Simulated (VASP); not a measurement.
# Hf8HO16 (a cell with a defect) in VASP: a series of runs

The runs below take Hf8HO16 (a cell with a defect) through single point, with r2SCAN.

All numbers are computed with VASP 6.6.1; they aren't measurements. Logs are shortened: lines on timing, memory, paths and dates and some standing lists are left out, and cuts for length are marked.

## Step 1: The cell of the first run

The cell holds a defect, 25 atoms: a = 7.192 Å, b = 7.352 Å, c = 7.330 Å, α = 58.66°, β = 60.82°, γ = 60.52°.

## Step 2: Single point, r2SCAN

The input, POSCAR:

```
Hf8HO16
1.0
    0.0000000000      5.0697034800      5.1017273300
    5.2943205200      0.0000000000      5.1017273300
    5.2943205200      5.0697034800      0.0000000000
Hf O H
8 16 1
Direct
    0.2453301600      0.0091801000      0.0133604200
    0.7547125100      0.5089296600      0.5155533100
    0.2726370000      0.4782799100      0.9818841800
    0.7748901300      0.9532966600      0.4795588400
    0.2227525600      0.0216876100      0.5027419600
    0.7287097400      0.5076148400      0.0150615300
    0.2498151600      0.4932484400      0.4675202600
    0.7541868500      0.9986937900      0.9585551000
    0.0515426600      0.3312034900      0.0395841800
    0.5364949900      0.8239490900      0.5376962500
    0.4035387500      0.4733213800      0.6496603300
    0.9064035600      1.0372683200      0.1021770400
    0.1211363600      0.3701261700      0.3443544700
    0.6155289400      0.8796673300      0.8371273200
    0.3420769200      0.6514072900      0.1112299300
    0.8499317100      0.1496621300      0.6091230600
    0.1253186400      0.8607281300      0.3980120800
    0.6184365200      0.3695709500      0.8927020600
    0.4084186200      0.0788897600      0.1405805800
    0.9133755900      0.5501407900      0.6820049700
    0.2355478600      0.1527114600      0.6950072700
    0.7230001100      0.6576700800      0.1977174900
    0.0860754400      0.7913317000      0.8349306800
    0.5832820100      0.2803789300      0.3385944200
    0.9156578400      0.7234941200      0.3431194800
```

The input, INCAR.step1:

```
SYSTEM = Hf8HO16
  ALGO = Normal
  EDIFF = 1E-5
  ENCUT = 580
  GGA = PE
  GGA_COMPAT = .False.
  ISMEAR = -1
  LASPH = .True.
  LCHARG = .False.
  LREAL = .False.
  LWAVE = .True.
  NBANDS = 106
  NELECT = 178.0
  NELM = 120
  PREC = Accurate
  SIGMA = 0.01
```

The input, INCAR.step2:

```
SYSTEM = Hf8HO16
  ALGO = Normal
  EDIFF = 1E-6
  ENCUT = 580
  GGA_COMPAT = .False.
  ISIF = 2
  ISMEAR = -1
  ISTART = 1
  LASPH = .True.
  LCHARG = .True.
  LELF = .True.
  LMIXTAU = .True.
  LREAL = .False.
  LVHAR = .True.
  LWAVE = .False.
  METAGGA = R2SCAN
  NBANDS = 106
  NELECT = 178.0
  NELM = 120
  PREC = Accurate
  SIGMA = 0.01
```

The input, KPOINTS:

```
Automatic mesh
0
Gamma
  1 1 1
  0.25 0.25 0.25
```

Potentials or basis: VASP PAW PBE potentials, release 64 (Hf_pv, O, H).

Launch:

```
> cat potpaw_PBE.64/Hf_pv/POTCAR potpaw_PBE.64/O/POTCAR potpaw_PBE.64/H/POTCAR > POTCAR
> cp INCAR.step1 INCAR
> mpirun -np 1 vasp_std > vasp.out
> cp INCAR.step2 INCAR
> mpirun -np 1 vasp_std > vasp.out
```

OUTCAR:

```text
SYSTEM = Hf8HO16
   EDIFF = 1E-6
   ENCUT = 580
   ISIF = 2
   ISMEAR = -1
   ISTART = 1
   LASPH = .True.
   LREAL = .False.
   METAGGA = R2SCAN
   NELECT = 178.0
   NELM = 120
   PREC = Accurate

 ion  position               nearest neighbor table
   1  0.245  0.009  0.013-  21 2.02  12 2.12   9 2.13  15 2.15  19 2.16  14 2.26  17 2.29   3 3.43
                             8 3.45   4 3.45   7 3.51   5 3.56   6 3.61   6 3.72   7 3.72   5 3.78
   2  0.755  0.509  0.516-  25 1.93  22 2.07  10 2.10  16 2.17  20 2.23  13 2.24  18 2.25  11 2.32
                             4 3.21   7 3.35   8 3.46   3 3.49   5 3.51   6 3.57   6 3.77   8 3.79
   3  0.273  0.478  0.982-  23 2.01  18 2.06   9 2.11  11 2.15  13 2.17  15 2.26  19 2.38   1 3.43
                             2 3.49   6 3.52   8 3.53   5 3.53   7 3.54   5 3.69   6 3.70   7 3.80
   4  0.775  0.953  0.480-  25 1.99  24 2.07  17 2.11  10 2.12  14 2.16  12 2.27  20 2.44  16 2.44
                             2 3.21   7 3.43   1 3.45   6 3.56   5 3.59   8 3.62   5 3.68   6 3.69
   5  0.223  0.022  0.503-  10 2.05  13 2.08  21 2.13  17 2.18  23 2.19  16 2.22  19 2.22   8 3.40
                             7 3.44   2 3.51   3 3.53   1 3.56   4 3.59   4 3.68   3 3.69   1 3.78
   6  0.729  0.508  0.015-  20 2.07   9 2.08  22 2.11  24 2.17  18 2.21  14 2.23  15 2.31  12 2.85
                             7 3.42   8 3.50   3 3.52   4 3.56   2 3.57   1 3.61   4 3.69   3 3.70
   7  0.250  0.493  0.468-  11 2.03  20 2.12  15 2.13  24 2.17  21 2.19  13 2.23  17 2.23   2 3.35
                             6 3.42   4 3.43   5 3.44   1 3.51   3 3.54   1 3.72   3 3.80
   8  0.754  0.999  0.959-  12 2.03  16 2.08  19 2.11  23 2.14  22 2.24  14 2.26  18 2.26   5 3.40
                             1 3.45   2 3.46   6 3.50   3 3.53   4 3.62   4 3.73   1 3.79   2 3.79
   9  0.052  0.331  0.040-   6 2.08   3 2.11   1 2.13
  10  0.536  0.824  0.538-   5 2.05   2 2.10   4 2.12
  11  0.404  0.473  0.650-   7 2.03   3 2.15   2 2.32
  12  0.906  0.037  0.102-   8 2.03   1 2.12   4 2.27   6 2.85
  13  0.121  0.370  0.344-   5 2.08   3 2.17   7 2.23   2 2.24
  14  0.616  0.880  0.837-   4 2.16   6 2.23   8 2.26   1 2.26
  15  0.342  0.651  0.111-   7 2.13   1 2.15   3 2.26   6 2.31
  16  0.850  0.150  0.609-   8 2.08   2 2.17   5 2.22   4 2.44
  17  0.125  0.861  0.398-   4 2.11   5 2.18   7 2.23   1 2.29
  18  0.618  0.370  0.893-   3 2.06   6 2.21   2 2.25   8 2.26
  19  0.408  0.079  0.141-   8 2.11   1 2.16   5 2.22   3 2.38
  20  0.913  0.550  0.682-   6 2.07   7 2.12   2 2.23   4 2.44
  21  0.236  0.153  0.695-   1 2.02   5 2.13   7 2.19
  22  0.723  0.658  0.198-   2 2.07   6 2.11   8 2.24
  23  0.086  0.791  0.835-   3 2.01   8 2.14   5 2.19
  24  0.583  0.280  0.339-   4 2.07   6 2.17   7 2.17
  25  0.916  0.723  0.343-   2 1.93   4 1.99

  LATTYP: Found a face centered orthorhombic cell.
 ALAT       =    10.1394069600
 B/A-ratio  =     1.0063167107
 C/A-ratio  =     1.0443057549

  Lattice vectors:

 A1 = (  -5.2943205200,   0.0000000000,  -5.1017273300)
 A2 = (  -5.2943205200,   5.0697034800,   0.0000000000)
 A3 = (   0.0000000000,   5.0697034800,  -5.1017273300)

Analysis of symmetry for initial positions (statically):
=====================================================================
 Subroutine PRICEL returns:
 Original cell was already a primitive cell.

 Routine SETGRP: Setting up the symmetry group for a
 face centered orthorhombic supercell.

 Subroutine GETGRP returns: Found  1 space group operations
 (whereof  1 operations were pure point group operations)
 out of a pool of  8 trial point group operations.

The static configuration has the point symmetry C_1 .

Analysis of symmetry for dynamics (positions and initial velocities):
=====================================================================
 Subroutine PRICEL returns:
 Original cell was already a primitive cell.

 Routine SETGRP: Setting up the symmetry group for a
 face centered orthorhombic supercell.

 Subroutine GETGRP returns: Found  1 space group operations
[... 45 lines left out ...]
   POTIM  = 0.5000    time-step for ionic-motion
   TEBEG  =    0.0;   TEEND  =   0.0 temperature during run
   PSTRESS=    0.0 pullay stress
   NELECT =     178.0000    total number of electrons
   NUPDOWN=      -1.0000    fix difference up-down
   EMIN   =  10.00;   EMAX   =-10.00  energy-range for DOS
   EFERMI =   0.00;   METHOD = LEGACY
   ISMEAR =    -1;   SIGMA  =   0.01  broadening in eV -4-tet -1-fermi 0-gaus
   EFERMI_NEDOS =   21; number of points for ismear=-14 and -15
   IALGO  =     38    algorithm
   IMIX   =      4    mixing-type and parameters
     AMIX     =   0.40;   BMIX     =  1.00
     AMIX_MAG =   1.60;   BMIX_MAG =  1.00
  volume/ion in A,a.u.               =      10.95        73.93
  Fermi-wavevector in a.u.,A,eV,Ry     =   1.418082  2.679787 27.360743  2.010958
  Thomas-Fermi vector in A             =   2.539245
   LORBIT       =      0    0 simple, 1 ext, 2 COOP (PROOUT), +10 PAW based schemes
   METAGGA = R2SCAN    functional components
   LHFCALC =     F    Hartree Fock is set to
   AEXX    =    0.0000 exact exchange contribution
   IVDW    =     0    specifies the selected vdW correction
   LEPSILON=     F    determine dielectric tensor
   LRPA    =     F    only Hartree local field effects (RPA)
 non-spin polarized calculation
  energy-cutoff  :      580.00
  volume of cell :      273.87
 maximum number of plane-waves:      8698
   NGX = 29   NGY = 29   NGZ = 29

 number of electron     178.0000003 magnetization

 Free energy of the ion-electron system (eV)
  ---------------------------------------------------
  ext. energy  EPLUGINS =         0.00000000
  ---------------------------------------------------
  free energy    TOTEN  =      -545.21727253 eV

  energy without entropy =     -545.21727253  energy(sigma->0) =     -545.21727253

 E-fermi :   4.1249     XC(G=0): -12.3805

 val. band max:        3.7961467927   @ k =   0.0000  -0.0000  -0.2500
 cond. band min:       7.8066173340   @ k =   0.0000  -0.0000  -0.2500
 fundamental gap:      4.0104705413
 Fermi energy:         4.1249497199

 k-point     1 :       0.2500    0.2500    0.2500
  band No.  band energies     occupation
      1     -27.7488      2.00000
      2     -27.7163      2.00000
      3     -27.6926      2.00000
      4     -27.6526      2.00000
      5     -27.6019      2.00000
      6     -27.6007      2.00000
[... 405 lines left out ...]
    100       9.1787      0.00000
    101       9.2405      0.00000
 [bands above 101 left out]

------------------------ aborting loop because EDIFF is reached ----------------------------------------

  FORCE on cell =-STRESS in cart. coord.  units (eV):
  Direction    XX          YY          ZZ          XY          YZ          ZX
  --------------------------------------------------------------------------------------
  -------------------------------------------------------------------------------------
  Total       -6.0911894     -1.6597872     -2.3989215      0.2481999     -1.4059377     -1.6664809
  in kB      -35.6346630     -9.7100837    -14.0341654      1.4520187     -8.2250138     -9.7492431
  external PRESSURE =     -19.7929707 kB  Pullay stress =       0.0000000 kB

 VOLUME and BASIS-vectors are now :
 -----------------------------------------------------------------------------
  energy-cutoff  :      580.00
  volume of cell :      273.87
      direct lattice vectors                 reciprocal lattice vectors
     0.000000000  5.069703480  5.101727330    -0.094440825  0.098625097  0.098006022
     5.294320520  0.000000000  5.101727330     0.094440825 -0.098625097  0.098006022
     5.294320520  5.069703480  0.000000000     0.094440825  0.098625097 -0.098006022

 POSITION                                       TOTAL-FORCE (eV/Angst)
 -----------------------------------------------------------------------------------
      0.11934      1.31148      1.29844         0.103611     -0.107242      0.046343
      5.42394      6.43987      6.44676         0.110359     -0.022523      0.136263
      7.73058      6.36005      3.83097        -0.189094     -0.037027     -0.177525
      7.58600      6.35968      8.81674        -0.147044     -0.108670     -0.168027
      2.77650      3.67804      1.24707        -0.093300     -0.041753     -0.057523
      2.76722      3.77070      6.30739        -0.194581      0.124019      0.010837
[... 17 lines left out ...]
      3.27704      4.67364      4.40616        -0.020836      0.118990      0.158056
      5.64699      6.38163      8.36251         0.065106     -0.002021     -0.147892
 -----------------------------------------------------------------------------------
    total drift:                               -0.000642     -0.002192      0.000397

  FREE ENERGIE OF THE ION-ELECTRON SYSTEM (eV)
  ---------------------------------------------------
  free  energy   TOTEN  =      -545.2172725292 eV

  energy  without entropy=     -545.2172725292  energy(sigma->0) =     -545.21727253
```

Run time: 26 min. Hardware: 1 thread of Intel Xeon 8259CL, shared host; peak memory 0.59 GiB.

Results:

```
Free energy   : -545.2173 eV
Largest force : 0.270 eV/Å
```

Forces on the atoms (eV/Å):
```
Hf   0.104 -0.107  0.046
Hf   0.110 -0.023  0.136
Hf  -0.189 -0.037 -0.178
Hf  -0.147 -0.109 -0.168
Hf  -0.093 -0.042 -0.058
Hf  -0.195  0.124  0.011
Hf  -0.091  0.137 -0.144
Hf  -0.020  0.090 -0.058
O    0.033 -0.042  0.151
O    0.071  0.006  0.208
O    0.029 -0.025 -0.099
O   -0.066  0.061  0.149
O   -0.088  0.211  0.049
O   -0.074  0.079  0.038
O    0.134 -0.026  0.092
O    0.172  0.006  0.125
O   -0.019 -0.111 -0.156
O    0.140 -0.117 -0.047
O   -0.009 -0.178  0.090
O    0.190 -0.191  0.004
O   -0.020  0.055 -0.190
O   -0.045  0.046 -0.147
O    0.028  0.077  0.134
O   -0.021  0.119  0.158
H    0.065 -0.002 -0.148
```

Caveat: the cell carries a net charge on a neutralising background, which shifts energy and pressure; the cell is charged against a uniform background, so pressure and absolute levels hang on convention; the PAW data sets were made with another functional, which shifts forces and pressure a little; spin-orbit coupling is left out, which moves the levels of the heavy elements.

## Step 3: Single point, r2SCAN

The input, POSCAR:

```
Hf8HO16
1.0
    0.0000000000      5.0697034800      5.1017273300
    5.2943205200      0.0000000000      5.1017273300
    5.2943205200      5.0697034800      0.0000000000
Hf O H
8 16 1
Direct
    0.2507158000     -0.0044834500      0.0318092000
    0.7357839300      0.4667554200      0.5654085400
    0.2586096100      0.4552995900      1.0251907600
    0.6936413300      0.9845426300      0.5390520000
    0.1830743300     -0.0004933100      0.5857360200
    0.7577587800      0.4972701000      0.0054947400
    0.2542333000      0.5059556100      0.4695754800
    0.7545072600      0.9272619000      1.0632088700
    0.0603711600      0.3081354300      0.0360026500
    0.5388976100      0.8416650700      0.4791925500
    0.4124237900      0.4641927800      0.6567173300
    0.9757495200      1.1064977300     -0.1154073600
    0.1215266000      0.3380223600      0.3875808000
    0.6072240900      0.8352400600      0.8999218700
    0.2593207100      0.6728497600      0.1369395300
    0.8229998300      0.1348268000      0.6053510800
    0.1847209400      0.8591415600      0.3884841400
    0.5769948900      0.4632048000      0.8852776700
    0.4404134600      0.1197720800      0.0736237700
    0.9096521600      0.5979138100      0.6313841500
    0.3497428700      0.1228002200      0.6716399100
    0.7599246500      0.5994676300      0.2336328400
    0.0519054100      0.7456740900      0.8600781200
    0.5940704000      0.2966378200      0.2950568700
    0.8780631400      0.9225890500      0.2580603100
```

The input, INCAR.step1:

```
  PREC = Accurate
  ENCUT = 580
  ISMEAR = -1
  SIGMA = 0.01
  LREAL = False
  LASPH = True
  NELM = 120
  NELECT = 178.0
  NBANDS = 106
  GGA = PE
  ALGO = Normal
  EDIFF = 1E-5
  LWAVE = True
  LCHARG = False
  GGA_COMPAT = False
```

The input, INCAR.step2:

```
  PREC = Accurate
  ENCUT = 580
  EDIFF = 1E-6
  ISMEAR = -1
  SIGMA = 0.01
  LREAL = False
  LASPH = True
  NELM = 120
  ALGO = Normal
  ISIF = 2
  LWAVE = False
  LCHARG = False
  METAGGA = R2SCAN
  LMIXTAU = True
  NELECT = 178.0
  NBANDS = 106
  ISTART = 1
  GGA_COMPAT = False
```

KPOINTS is that of step 2.

Potentials or basis: VASP PAW PBE potentials, release 64 (Hf_pv, O, H).

Launch:

```
> cat potpaw_PBE.64/Hf_pv/POTCAR potpaw_PBE.64/O/POTCAR potpaw_PBE.64/H/POTCAR > POTCAR
> cp INCAR.step1 INCAR
> mpirun -np 1 vasp_std > vasp.out
> cp INCAR.step2 INCAR
> mpirun -np 1 vasp_std > vasp.out
```

It took 33 min on 1 thread of Intel Xeon 8259CL, shared host; peak memory 0.58 GiB.

It converged, with:

```
Free energy   : -543.8265 eV
Largest force : 0.394 eV/Å
```

Forces in eV/Å, atoms in the order of the input:
```
Hf   0.066 -0.089  0.060
Hf   0.041 -0.088 -0.109
Hf  -0.288 -0.015  0.034
Hf   0.151 -0.083 -0.230
Hf   0.094 -0.150 -0.193
Hf  -0.329  0.024 -0.215
Hf   0.014  0.067 -0.051
Hf  -0.164 -0.189 -0.001
O    0.057  0.111  0.191
O    0.033 -0.046  0.023
O   -0.029 -0.090  0.082
O   -0.207  0.027 -0.253
O   -0.009  0.112 -0.021
O   -0.038  0.074  0.194
O    0.082 -0.019 -0.007
O    0.172 -0.027  0.201
O   -0.126  0.027  0.017
O    0.056  0.023  0.108
O   -0.098 -0.034 -0.144
O   -0.006  0.010  0.014
O   -0.017  0.138  0.021
O    0.201 -0.030 -0.042
O    0.043  0.117  0.239
O    0.223  0.130  0.104
H    0.078  0.002 -0.023
```

Levels at points of the mesh, in eV from the Fermi level:
```csv
k point,band 87,band 88,band 89,band 90,band 91,band 92
"(0.25, 0.25, 0.25)",-0.82,-0.59,-0.38,4.12,4.23,4.56
```

Caveat: the cell carries a net charge on a neutralising background, which shifts energy and pressure; the cell is charged against a uniform background, so pressure and absolute levels hang on convention; the PAW data sets were made with another functional, which shifts forces and pressure a little; spin-orbit coupling is left out, which moves the levels of the heavy elements.

## Step 4: Single point, r2SCAN

The input, POSCAR:

```
Hf8HO16
1.0
    0.0000000000      5.0697034800      5.1017273300
    5.2943205200      0.0000000000      5.1017273300
    5.2943205200      5.0697034800      0.0000000000
Hf O H
8 16 1
Direct
    0.2496385500     -0.0025594100      0.0208044700
    0.7503518000      0.5003965100      0.5134890800
    0.2871309000      0.4748732700      0.9760147900
    0.7765241200      0.9711182000      0.4918387000
    0.2299906000      0.0273767000      0.4980906800
    0.7350359100      0.4515683400      0.0634349200
    0.2444981900      0.4854642700      0.4873265100
    0.7575123400      0.9838559000      0.9682654600
    0.0798339200      0.3687362300     -0.0513084300
    0.5380780900      0.8231280800      0.5259467300
    0.4346492300      0.4583047700      0.6385809900
    0.9081744300      0.9814060200      0.1475267200
    0.1058272900      0.3837334500      0.3302640500
    0.5979118400      0.8978011200      0.8373255700
    0.3497037600      0.6419006600      0.1211331100
    0.8535510700      0.1375878700      0.6271073300
    0.1398347500      0.8565628100      0.4018409700
    0.6408559200      0.3574767900      0.8952321900
    0.4012190300      0.0902365000      0.1332409600
    0.8990941400      0.6066261700      0.6067693700
    0.2026206300      0.1564070800      0.7089742500
    0.7221966000      0.6520781500      0.1956153500
    0.0953659000      0.7856151900      0.8373833800
    0.5359556200      0.2575452900      0.3517449200
    0.8773457000      1.2383619100      0.2858337200
```

The input, INCAR.step1:

```
PREC = Accurate
ENCUT = 580
ISMEAR = -1
SIGMA = 0.01
LREAL = False
LASPH = True
NELM = 120
NELECT = 178.0
NBANDS = 106
GGA = PE
ALGO = Normal
EDIFF = 1E-5
LWAVE = True
LCHARG = False
GGA_COMPAT = False
```

The input, INCAR.step2:

```
PREC = Accurate
ENCUT = 580
EDIFF = 1E-6
ISMEAR = -1
SIGMA = 0.01
LREAL = False
LASPH = True
NELM = 120
ALGO = Normal
ISIF = 2
LWAVE = False
LCHARG = False
METAGGA = R2SCAN
LMIXTAU = True
NELECT = 178.0
NBANDS = 106
ISTART = 1
GGA_COMPAT = False
```

KPOINTS is that of step 3.

Launch:

```
> cat potpaw_PBE.64/Hf_pv/POTCAR potpaw_PBE.64/O/POTCAR potpaw_PBE.64/H/POTCAR > POTCAR
> cp INCAR.step1 INCAR
> mpirun -np 1 vasp_std > vasp.out
> cp INCAR.step2 INCAR
> mpirun -np 1 vasp_std > vasp.out
```

It took 29 min on 1 thread of Intel Xeon 8259CL, shared host; peak memory 0.59 GiB.

Results (log left out):

- Free energy: -545.0122 eV
- Largest force: 0.337 eV/Å

Forces in eV/Å, atoms in the order of the input:
```
Hf  -0.125  0.064  0.184
Hf   0.186  0.028 -0.065
Hf  -0.157 -0.071 -0.194
Hf  -0.010  0.021 -0.109
Hf  -0.091  0.098 -0.042
Hf  -0.134  0.072 -0.052
Hf   0.163  0.118 -0.121
Hf  -0.147  0.074  0.043
O    0.096  0.048 -0.109
O    0.034 -0.075  0.125
O   -0.004 -0.076  0.071
O    0.063 -0.031 -0.003
O   -0.053  0.078  0.007
O    0.036  0.003  0.113
O    0.191 -0.011  0.062
O    0.164 -0.049 -0.046
O    0.035 -0.034 -0.029
O    0.108 -0.059 -0.021
O    0.074 -0.158  0.143
O   -0.280 -0.152  0.108
O   -0.136  0.006 -0.161
O   -0.011  0.067 -0.161
O    0.018  0.118  0.128
O    0.018  0.068  0.230
H   -0.038 -0.146 -0.099
```

Levels at points of the mesh, in eV from the Fermi level:
```
           k point  band 86  band 87  band 88  band 89  band 90  band 91  band 92  band 93
(0.25, 0.25, 0.25)    -1.37    -1.14    -1.07    -0.32     4.07     4.16     4.34     4.61
```

Caveat: the cell carries a net charge on a neutralising background, which shifts energy and pressure; the cell is charged against a uniform background, so pressure and absolute levels hang on convention; the PAW data sets were made with another functional, which shifts forces and pressure a little; spin-orbit coupling is left out, which moves the levels of the heavy elements.
